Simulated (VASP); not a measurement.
I, 1 atom in the cell. Symmetry: Fm-3m, No. 225, cubic system. The conventional cell has a = 4.984 Å, b = 4.984 Å, c = 4.984 Å, α = 90.00°, β = 90.00°, γ = 90.00°. Within 4.6 Å of I (site symmetry m-3m) lie 12 I at 3.52 Å. 

* Program: VASP 6.6.1
* Task: single point
* Functional: LDA
* Potentials or basis: VASP PAW LDA potentials, release 64 (I)
* Cutoff: 500 eV
* k mesh: 13 × 13 × 13
* Occupations: fermi-dirac, width 0.05 eV
* Spin: no spin polarisation
* Dipole correction: no
* Further INCAR settings: ALGO = Normal; EDIFF = 1e-06; NBANDS = 10

Potentials or basis: VASP PAW LDA potentials, release 64 (I).

Launch:

```console
$ cat potpaw_LDA.64/I/POTCAR > POTCAR
$ mpirun -np 1 vasp_std > vasp.out
```

Hardware: 1 thread of Intel(R) Xeon(R) Processor (Emerald Rapids), on a shared host.

How long does it take, and how much memory?

Run time: 18 s on 1 thread of Intel(R) Xeon(R) Processor (Emerald Rapids), on a shared host, peak memory 0.15 GiB. Counts: scf iterations 9, k points 84.
